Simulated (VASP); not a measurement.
# RuICl in VASP: settings compared

The runs below take RuICl through relaxation of cell and atoms, with PBE, PBEsol, LDA.

Program: VASP 6.6.1. These are calculated values, not measurements. Logs are shortened: lines on timing, memory, paths and dates and some standing lists are left out, and cuts for length are marked.

## Step 1: The cell of the first run

The cell holds a slab with vacuum, 3 atoms: a = 3.535 Å, b = 3.535 Å, c = 18.000 Å, α = 90.00°, β = 90.00°, γ = 120.00°.

## Step 2: Relaxation of cell and atoms, PBE

INCAR

```
SYSTEM = RuICl
PREC     = Accurate       ! precision mode
ENCUT    = 500            ! plane-wave cutoff, eV
EDIFF    = 1E-7           ! SCF threshold, eV
ISMEAR   = -1             ! smearing method
SIGMA    = 0.02           ! smearing width, eV
LREAL    = .FALSE.        ! projectors in reciprocal space
LASPH    = .TRUE.         ! aspherical terms in the spheres
NELM     = 120            ! most SCF steps
ALGO     = Normal         ! electronic algorithm
ISIF     = 3              ! what is computed and relaxed
LWAVE    = .FALSE.        ! write WAVECAR
LCHARG   = .FALSE.        ! write CHGCAR
LDIPOL   = .TRUE.       
IDIPOL   = 3            
DIPOL    = 0.5 0.5 0.500
GGA      = PE             ! functional
IBRION   = 2              ! ionic algorithm
NSW      = 80             ! ionic steps
EDIFFG   = -0.005         ! ionic threshold
GGA_COMPAT= .FALSE.      
NELMIN   = 4            
NELMDL   = -8           
LATTICE_CONSTRAINTS= .TRUE. .TRUE. .FALSE.
```

KPOINTS

```
Automatic mesh
0
G
  12 12 1
  0 0 0
```

POSCAR

```
RuICl
1.0
    3.5346347900      0.0000000000      0.0000000000
   -1.7673173950      3.0610835212      0.0000000000
    0.0000000000      0.0000000000     18.0000000000
Ru Cl I
1 1 1
Direct
    0.3333333333      0.6666666667      0.5000000000
    0.6666666667      0.3333333333      0.5958649856
    0.6666666667      0.3333333333      0.4041350144
```

Potentials or basis: VASP PAW PBE potentials, release 64 (Ru_pv, Cl, I).

Launch:

```console
> cat potpaw_PBE.64/Ru_pv/POTCAR potpaw_PBE.64/Cl/POTCAR potpaw_PBE.64/I/POTCAR > POTCAR
> mpirun -np 1 vasp_std > vasp.out
```

OUTCAR:

```text
SYSTEM = RuICl
   PREC = Accurate
   ENCUT = 500
   EDIFF = 1E-7
   ISMEAR = -1
   LREAL = .FALSE.
   LASPH = .TRUE.
   NELM = 120
   ISIF = 3
   GGA = PE
   IBRION = 2
   NSW = 80
   EDIFFG = -0.005
   NELMIN = 4
   NELMDL = -8

 ion  position               nearest neighbor table
   1  0.333  0.667  0.500-   2 2.67   3 2.67   2 2.67   3 2.67   2 2.67   3 2.67
   2  0.667  0.333  0.596-   1 2.67   1 2.67   1 2.67
   3  0.667  0.333  0.404-   1 2.67   1 2.67   1 2.67

  LATTYP: Found a hexagonal cell.
 ALAT       =     3.5346347900
 C/A-ratio  =     5.0924638808

  Lattice vectors:

 A1 = (   3.5346347900,   0.0000000000,   0.0000000000)
 A2 = (  -1.7673173950,   3.0610835212,   0.0000000000)
 A3 = (   0.0000000000,   0.0000000000,  18.0000000000)

Analysis of symmetry for initial positions (statically):
=====================================================================
 Subroutine PRICEL returns:
 Original cell was already a primitive cell.

 Routine SETGRP: Setting up the symmetry group for a
 hexagonal supercell.

 Subroutine GETGRP returns: Found  6 space group operations
 (whereof  6 operations were pure point group operations)
 out of a pool of 24 trial point group operations.

The static configuration has the point symmetry C_3v.

Analysis of symmetry for dynamics (positions and initial velocities):
=====================================================================
 Subroutine PRICEL returns:
 Original cell was already a primitive cell.

 Routine SETGRP: Setting up the symmetry group for a
 hexagonal supercell.

 Subroutine GETGRP returns: Found  6 space group operations
 (whereof  6 operations were pure point group operations)
 out of a pool of 24 trial point group operations.

The dynamic configuration has the point symmetry C_3v.

 Subroutine INISYM returns: Found  6 space group operations
 (whereof  6 operations are pure point group operations),
 and found     1 'primitive' translations

----------------------------------------------------------------------------------------

                                     Primitive cell

  volume of cell :     194.7566

  direct lattice vectors                    reciprocal lattice vectors
[... 108 lines left out ...]
   GGA     = PE    functional components
   LHFCALC =     F    Hartree Fock is set to
   AEXX    =    0.0000 exact exchange contribution
   IVDW    =     0    specifies the selected vdW correction
   LEPSILON=     F    determine dielectric tensor
   LRPA    =     F    only Hartree local field effects (RPA)
 conjugate gradient relaxation of ions
 non-spin polarized calculation
  energy-cutoff  :      500.00
  volume of cell :      194.76
 maximum number of plane-waves:      4981
 NGX is ok and might be reduce to    28
   NGX = 13   NGY = 13   NGZ = 65

 dipolmoment           0.000000      0.000000     -0.000005 electrons x Angstroem

--------------------------------------- Ionic step        1  -------------------------------------------

 number of electron      28.0000002 magnetization

 Free energy of the ion-electron system (eV)
  ---------------------------------------------------
  ext. energy  EPLUGINS =         0.00000000
  ---------------------------------------------------
  free energy    TOTEN  =       -11.20938205 eV

  energy without entropy =      -11.19875978  energy(sigma->0) =      -11.20407092

------------------------ aborting loop because EDIFF is reached ----------------------------------------

  FORCE on cell =-STRESS in cart. coord.  units (eV):
  Direction    XX          YY          ZZ          XY          YZ          ZX
  --------------------------------------------------------------------------------------
  -------------------------------------------------------------------------------------
  Total        0.5351447      0.5351447     -2.8863736      0.0000000      0.0000000     -0.0000000
  in kB        4.4024005      4.4024005    -23.7449301      0.0000000      0.0000000     -0.0000000
  external PRESSURE =      -4.9800430 kB  Pullay stress =       0.0000000 kB
[... 92 lines left out ...]
  FREE ENERGIE OF THE ION-ELECTRON SYSTEM (eV)
  ---------------------------------------------------
  free  energy   TOTEN  =       -11.7018398933 eV

  energy  without entropy=      -11.7018398650  energy(sigma->0) =      -11.70183988

[... ionic steps 4 to 14 ...]

--------------------------------------- Ionic step       15  -------------------------------------------

 number of electron      27.9999999 magnetization

------------------------ aborting loop because EDIFF is reached ----------------------------------------
[... 69 lines left out ...]
--------------------------------------- Ionic step       17  -------------------------------------------

 number of electron      27.9999999 magnetization

 dipolmoment           0.000000      0.000000      0.200507 electrons x Angstroem

 Free energy of the ion-electron system (eV)
  ---------------------------------------------------
  ext. energy  EPLUGINS =         0.00000000
  ---------------------------------------------------
  free energy    TOTEN  =       -11.72200407 eV

  energy without entropy =      -11.72200406  energy(sigma->0) =      -11.72200406

 E-fermi :  -1.0374     XC(G=0):  -3.8875

 val. band max:       -1.3321764508   @ k =   0.3333   0.3333   0.0000
 cond. band min:      -0.6953185516   @ k =   0.1667   0.1667   0.0000
 fundamental gap:      0.6368578992
 Fermi energy:        -1.0374361228

 k-point     1 :       0.0000    0.0000    0.0000
  band No.  band energies     occupation
      1     -43.8092      2.00000
      2     -43.5572      2.00000
      3     -43.5572      2.00000
      4     -16.7825      2.00000
      5     -15.8628      2.00000
      6      -7.4213      2.00000
[... 388 lines left out ...]
     17       3.1439      0.00000
     18       3.4837      0.00000

------------------------ aborting loop because EDIFF is reached ----------------------------------------

 vacuum level on the upper side and lower side of the slab       (xc-potential included)         1.464        -1.484

  FORCE on cell =-STRESS in cart. coord.  units (eV):
  Direction    XX          YY          ZZ          XY          YZ          ZX
  --------------------------------------------------------------------------------------
  -------------------------------------------------------------------------------------
  Total        0.0010103      0.0010103     -0.0102426      0.0000000      0.0000000      0.0000000
  in kB        0.0075201      0.0075201     -0.0762405      0.0000000      0.0000000      0.0000000
  external PRESSURE =      -0.0204001 kB  Pullay stress =       0.0000000 kB
[... 18 lines left out ...]
  FREE ENERGIE OF THE ION-ELECTRON SYSTEM (eV)
  ---------------------------------------------------
  free  energy   TOTEN  =       -11.7220040692 eV

  energy  without entropy=      -11.7220040599  energy(sigma->0) =      -11.72200406

 reached required accuracy - stopping structural energy minimisation

 vacuum level on the upper side and lower side of the slab         5.190         2.153
```

Run time: 8.7 min. Hardware: 1 thread of Intel Xeon 6975P-C (Granite Rapids), shared host; peak memory 0.38 GiB.

What came out:

```yaml
Free_energy: -11.7220 eV
Relaxed_cell: a = 3.716 Å, b = 3.716 Å, c = 18.000 Å, α = 90.00°, β = 90.00°, γ = 120.00°
Space_group_after_relaxing_to_0.1_Å: P3m1 (No. 156)
Energy_gained_by_relaxing: 170.9 meV/atom
Ionic_steps: 17
Band_gap_on_the_k_mesh: 0.64 eV (least direct gap 0.79 eV)
```

Forces on the atoms (eV/Å):
```
Ru   0.000  0.000 -0.002
Cl   0.000  0.000  0.001
I    0.000  0.000  0.002
```

The path:
| step | energy change (eV) | largest force (eV/Å) | pressure (GPa) | volume (Å³) |
| --- | --- | --- | --- | --- |
| 1 | 0.0000 | 1.1760 | -0.50 | 194.76 |
| 2 | -0.1298 | 1.4755 | -0.28 | 198.12 |
| 3 | -0.4925 | 0.1040 | 0.69 | 208.40 |
| 4 | -0.4904 | 0.5721 | 0.92 | 209.90 |
| 5 | -0.4940 | 0.2490 | 0.78 | 209.00 |
| 6 | -0.4694 | 0.2065 | -0.77 | 226.19 |
| 7 | -0.5115 | 0.1840 | 0.10 | 215.64 |
| 8 | -0.5115 | 0.1859 | 0.12 | 215.40 |
| 9 | -0.5112 | 0.2198 | -0.09 | 215.24 |
| 10 | -0.5125 | 0.0321 | 0.02 | 215.32 |
| 11 | -0.5125 | 0.0322 | 0.02 | 215.32 |
| 12 | -0.5126 | 0.0125 | 0.00 | 215.38 |
| 13 | -0.5126 | 0.0055 | -0.01 | 215.40 |
| 14 | -0.5126 | 0.0033 | -0.01 | 215.40 |
| 15 | -0.5126 | 0.0126 | 0.01 | 215.18 |
| 16 | -0.5126 | 0.0051 | 0.00 | 215.29 |
| 17 | -0.5126 | 0.0021 | 0.00 | 215.25 |

Final structure:
```
Ru Cl I
1.0
     3.71591    0.00000    0.00000
    -1.85796    3.21807    0.00000
     0.00000    0.00000   18.00000
Ru Cl I
1 1 1
Cartesian
  0.0000 2.1454 8.8594
  1.8580 1.0727 10.6280
  1.8580 1.0727 7.5125
```

Caveat: the relaxation moved the vacuum too, so the length across it says nothing of the material; spin-orbit coupling is left out, which moves the levels of the heavy elements.

## Step 3: Relaxation of cell and atoms, PBEsol

This run uses another cell than the first one.

INCAR

```
SYSTEM = RuICl
  PREC = Accurate
  ENCUT = 500
  EDIFF = 1E-7
  ISMEAR = -1
  SIGMA = 0.02
  LREAL = .FALSE.
  LASPH = .TRUE.
  NELM = 120
  ALGO = Normal
  ISIF = 3
  LWAVE = .FALSE.
  LCHARG = .FALSE.
  LDIPOL = .TRUE.
  IDIPOL = 3
  DIPOL = 0.5 0.5 0.293
  GGA = PS
  IBRION = 2
  NSW = 80
  EDIFFG = -0.005
  GGA_COMPAT = .FALSE.
  NELMIN = 4
  NELMDL = -8
  LATTICE_CONSTRAINTS = .TRUE. .TRUE. .FALSE.
```

KPOINTS is that of step 2.

POSCAR

```
RuICl
1.0
    3.7199239967      0.0000000000      0.0000000000
   -1.8599619984      3.2215486813      0.0000000000
    0.0000000000      0.0000000000     30.7022789632
Ru Cl I
1 1 1
Direct
    0.3333333333      0.6666666667      0.2885638694
    0.6666666667      0.3333333333      0.3461695713
    0.6666666667      0.3333333333      0.2446801049
```

Potentials or basis: VASP PAW PBE potentials, release 64 (Ru_pv, Cl, I).

Launch:

```console
> cat potpaw_PBE.64/Ru_pv/POTCAR potpaw_PBE.64/Cl/POTCAR potpaw_PBE.64/I/POTCAR > POTCAR
> mpirun -np 1 vasp_std > vasp.out
```

It took 11 min on 1 thread of Intel Xeon 6975P-C (Granite Rapids), shared host; peak memory 0.55 GiB.

It converged, with:

- Free energy: -13.0066 eV
- Relaxed cell: a = 3.653 Å, b = 3.653 Å, c = 30.702 Å, α = 90.00°, β = 90.00°, γ = 120.00°
- Space group after relaxing (to 0.1 Å): P3m1 (No. 156)
- Energy gained by relaxing: 13.3 meV/atom
- Ionic steps: 13
- Band gap on the k mesh: 0.60 eV (least direct gap 0.76 eV)

Step by step:
```
step  energy change (eV)  largest force (eV/Å)  pressure (GPa)  volume (Å³)
   1              0.0000                0.5367           -0.70       367.93
   2             -0.0170                0.7438            0.51       347.50
   3             -0.0364                0.3077           -0.05       355.84
   4             -0.0395                0.0626           -0.02       354.01
   5             -0.0395                0.0551           -0.02       354.08
   6             -0.0397                0.0289            0.00       354.20
   7             -0.0398                0.0116            0.01       354.30
   8             -0.0398                0.0144            0.02       354.34
   9             -0.0399                0.0216           -0.02       355.08
  10             -0.0399                0.0090            0.00       354.82
  11             -0.0399                0.0052            0.00       354.74
  12             -0.0399                0.0056            0.00       354.75
  13             -0.0399                0.0011            0.00       354.81
```

Final structure:
```
CELL_PARAMETERS angstrom
3.65299 0.00000 0.00000
-1.82649 3.16358 0.00000
0.00000 0.00000 30.70228
ATOMIC_POSITIONS crystal
Ru 0.33333 0.66667 0.28883
Cl 0.66667 0.33333 0.34539
I 0.66667 0.33333 0.24520
```

Levels at points of the mesh, in eV from the valence-band top:
```tsv
k point	band 10	band 11	band 12	band 13	band 14	band 15	band 16	band 17	band 18
(0.00, 0.00, 0.00)	-2.91	-2.64	-1.03	-0.55	-0.55	1.37	1.37	2.75	3.53
(0.50, 0.00, 0.00)	-2.92	-2.85	-1.80	-0.61	-0.51	0.71	1.22	3.45	4.95
```

Caveat: the relaxation moved the vacuum too, so the length across it says nothing of the material; the PAW data sets were made with another functional, which shifts forces and pressure a little; spin-orbit coupling is left out, which moves the levels of the heavy elements.

## Step 4: Relaxation of cell and atoms, LDA

This run uses another cell than the first one.

INCAR

```
PREC     = Accurate       # precision mode
ENCUT    = 500            # plane-wave cutoff, eV
EDIFF    = 1E-7           # SCF threshold, eV
ISMEAR   = -1             # smearing method
SIGMA    = 0.02           # smearing width, eV
LREAL    = F              # projectors in reciprocal space
LASPH    = T              # aspherical terms in the spheres
NELM     = 120            # most SCF steps
ALGO     = Normal         # electronic algorithm
ISIF     = 3              # what is computed and relaxed
LWAVE    = F              # write WAVECAR
LCHARG   = F              # write CHGCAR
LDIPOL   = T            
IDIPOL   = 3            
DIPOL    = 0.5 0.5 0.293
IBRION   = 2              # ionic algorithm
NSW      = 80             # ionic steps
EDIFFG   = -0.005         # ionic threshold
GGA_COMPAT= F            
NELMIN   = 4            
NELMDL   = -8           
LATTICE_CONSTRAINTS= .TRUE. .TRUE. .FALSE.
```

KPOINTS

```
regular mesh
0
Gamma
  12 12 1
```

POSCAR is that of step 3.

Potentials or basis: VASP PAW LDA potentials, release 64 (Ru_pv, Cl, I).

Launch:

```console
> cat potpaw_LDA.64/Ru_pv/POTCAR potpaw_LDA.64/Cl/POTCAR potpaw_LDA.64/I/POTCAR > POTCAR
> mpirun -np 1 vasp_std > vasp.out
```

Run time: 12 min. Hardware: 1 thread of Intel Xeon 6975P-C (Granite Rapids), shared host; peak memory 0.49 GiB.

The run converged. Its results:

- Free energy: -13.9821 eV
- Relaxed cell: a = 3.620 Å, b = 3.620 Å, c = 30.702 Å, α = 90.00°, β = 90.00°, γ = 120.00°
- Space group after relaxing (to 0.1 Å): P3m1 (No. 156)
- Energy gained by relaxing: 31.4 meV/atom
- Ionic steps: 13
- Band gap on the k mesh: 0.55 eV (least direct gap 0.72 eV)

Forces on the atoms (eV/Å):
```
Ru   0.000  0.000  0.002
Cl   0.000  0.000  0.000
I    0.000  0.000 -0.002
```

Step by step:
| step | energy change (eV) | largest force (eV/Å) | pressure (GPa) | volume (Å³) |
| --- | --- | --- | --- | --- |
| 1 | 0.0000 | 0.8119 | -1.08 | 367.93 |
| 2 | -0.0339 | 1.2477 | 0.91 | 336.86 |
| 3 | -0.0856 | 0.4958 | -0.07 | 349.77 |
| 4 | -0.0934 | 0.1169 | -0.03 | 346.98 |
| 5 | -0.0934 | 0.0929 | -0.03 | 347.18 |
| 6 | -0.0940 | 0.0470 | 0.00 | 347.38 |
| 7 | -0.0942 | 0.0205 | 0.03 | 347.57 |
| 8 | -0.0942 | 0.0232 | 0.03 | 347.61 |
| 9 | -0.0943 | 0.0383 | -0.03 | 348.91 |
| 10 | -0.0943 | 0.0121 | 0.00 | 348.35 |
| 11 | -0.0943 | 0.0095 | 0.00 | 348.30 |
| 12 | -0.0943 | 0.0087 | 0.00 | 348.28 |
| 13 | -0.0943 | 0.0023 | 0.00 | 348.36 |

Final structure:
```
CELL_PARAMETERS angstrom
3.61962 0.00000 0.00000
-1.80981 3.13468 0.00000
0.00000 0.00000 30.70228
ATOMIC_POSITIONS crystal
Ru 0.33333 0.66667 0.28902
Cl 0.66667 0.33333 0.34492
I 0.66667 0.33333 0.24547
```

Levels at points of the mesh, in eV from the valence-band top:
```
           k point  band 11  band 12  band 13  band 14  band 15  band 16  band 17  band 18
(0.00, 0.00, 0.00)    -2.75    -1.11    -0.57    -0.57     1.38     1.38     2.72     3.61
(0.50, 0.00, 0.00)    -2.96    -1.89    -0.65    -0.53     0.70     1.23     3.36     4.92
```

Caveat: the relaxation moved the vacuum too, so the length across it says nothing of the material; spin-orbit coupling is left out, which moves the levels of the heavy elements.

## Step 5: The runs side by side

```csv
level,potentials or basis,cell,gap on the mesh (eV),relaxed volume (Å³/atom)
PBE,"VASP PAW PBE potentials, release 64 (Ru_pv, Cl, I)","relaxed from a = 3.535, b = 3.535, c = 18.000 Å, angles 90.0, 90.0, 120.0°, 3 atoms, atomic positions A",0.64,71.75
PBEsol,"VASP PAW PBE potentials, release 64 (Ru_pv, Cl, I)","relaxed from a = 3.720, b = 3.720, c = 30.702 Å, angles 90.0, 90.0, 120.0°, 3 atoms, atomic positions B",0.60,118.27
LDA,"VASP PAW LDA potentials, release 64 (Ru_pv, Cl, I)","relaxed from a = 3.720, b = 3.720, c = 30.702 Å, angles 90.0, 90.0, 120.0°, 3 atoms, atomic positions B",0.55,116.12
```

Alike in all rows: task relaxation of cell and atoms; no spin polarisation; k mesh 12 × 12 × 1; cutoff (eV) 500; smearing fermi-dirac 0.02 eV.

Caveats: the relaxation moved the vacuum too, so the length across it says nothing of the material; spin-orbit coupling is left out, which moves the levels of the heavy elements; the PAW data sets were made with another functional, which shifts forces and pressure a little (at least some runs).

Total energies depend on the potentials used, so only differences within one code and one set of settings carry meaning.
